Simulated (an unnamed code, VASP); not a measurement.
Fe2Co3 in VASP and in the unnamed code

INCAR

```
PREC = Accurate ; ENCUT = 600
EDIFF = 1E-6 ; ISMEAR = 0
SIGMA = 0.1 ; LREAL = F
LASPH = T ; NELM = 150
ALGO = Normal ; ISIF = 3
LWAVE = F ; LCHARG = F
ISPIN = 2 ; MAGMOM = 4 4 4 4 3 3 3 3 3 3
LORBIT = 11 ; LMAXMIX = 4
GGA = PE ; IBRION = 2
NSW = 90 ; EDIFFG = -0.04
```

Contents of KPOINTS:

```
regular mesh
0
Gamma
  6 6 1
```

The input POSCAR:

```
Fe2Co3
1.0
    2.5079744900      0.0000000000      0.0000000000
   -1.2539872400      2.1719696200      0.0000000000
    0.0000000000      0.0000000000     19.8442155000
Fe Co
4 6
Direct
    0.3333333300      0.6666666700      0.0000000000
    0.6666666700      0.3333333300      0.3000000000
    0.6666666700      0.3333333300      0.5000000000
    0.6666666700      0.3333333300      0.7000000000
    0.3333333300      0.6666666700      0.2000000000
    0.3333333300      0.6666666700      0.4000000000
    0.3333333300      0.6666666700      0.6000000000
    0.3333333300      0.6666666700      0.8000000000
    0.6666666700      0.3333333300      0.1000000000
    0.6666666700      0.3333333300      0.9000000000
```

Input for the unnamed code:

```yaml
crystal:
  lattice:
    - [2.50797449, 0.0, 0.0]
    - [-1.25398724, 2.17196962, 0.0]
    - [0.0, 0.0, 19.8442155]
  atoms:
    - { symbol: Fe, position: [0.33333333, 0.66666667, 0.0], spin: 4.0 }
    - { symbol: Fe, position: [0.66666667, 0.33333333, 0.3], spin: 4.0 }
    - { symbol: Fe, position: [0.66666667, 0.33333333, 0.5], spin: 4.0 }
    - { symbol: Fe, position: [0.66666667, 0.33333333, 0.7], spin: 4.0 }
    - { symbol: Co, position: [0.33333333, 0.66666667, 0.2], spin: 3.0 }
    - { symbol: Co, position: [0.33333333, 0.66666667, 0.4], spin: 3.0 }
    - { symbol: Co, position: [0.33333333, 0.66666667, 0.6], spin: 3.0 }
    - { symbol: Co, position: [0.33333333, 0.66666667, 0.8], spin: 3.0 }
    - { symbol: Co, position: [0.66666667, 0.33333333, 0.1], spin: 3.0 }
    - { symbol: Co, position: [0.66666667, 0.33333333, 0.9], spin: 3.0 }
basis:
  ecutwfc: 420
kpoints:
  mp_grid: { grid: [6, 6, 1] }
hamiltonian:
  xc: pbe
scf:
  occupations: { method: gaussian, width: 0.1 }
  lower_state_search: "off"
output:
  forces: true
  stress: true
  eigenvalues: true
  populations: true
magnetization:
  spin_polarized: true
relax:
  adjacent_minimum: "off"
  f_tol: 0.04
  max_steps: 70
  cell: { stress_tol: 0.4 }
```

Alike in both runs: task relaxation of cell and atoms; functional PBE; k mesh 6 × 6 × 1; occupations gaussian, width 0.1 eV; collinear spin.

|  | VASP | unnamed code |
| --- | --- | --- |
| version | VASP 6.6.1 | unnamed code |
| potentials or method | VASP PAW PBE potentials, release 64 (Fe, Co) | scalar-relativistic, plane waves, PAW |
| plane-wave cutoff (eV) | 600 | 420 |
| valence electrons in the cell | 86 | 166 |

```tsv
	VASP	unnamed code	unnamed code less VASP
gap on the k mesh at the Fermi level, each at its own relaxed structure (eV)	none	none	-
net moment per atom (μB)	2.02	2.01	-0.009
size of the moment on the site where the two differ most (μB)	1.70	1.78	+0.073
relaxed volume (Å³/atom)	11.30	11.32	+0.024
relaxed length of the cell vector where the two differ most in proportion (Å)	20.981	21.018	+0.0372
```

Site moments also hang on the region over which each program counts them. A gap of «none» marks a metal or a gap that the smearing closes. VASP's potentials hold 86 valence electrons a cell and the unnamed code's 166, so a difference there can come from the potentials and not from the codes.

The k mesh is coarse, so the values compare programs but aren't converged. Noted on VASP's run: too few bands were computed for a metal, which touches its energy and stress.

Run times:

- unnamed code: 93 s of wall time on 4 threads of an Intel Xeon at 2.7 GHz, started by `dft run input.yaml --threads 4 --pin off --max-ram 8192MiB --backend cpu --events-out ev --progress --plain --runs-dir out`.

Each run was timed once on a host shared with other jobs, which can slow it. The unnamed code's time covers its whole relaxation, of 8 steps. The unnamed code was a development build.
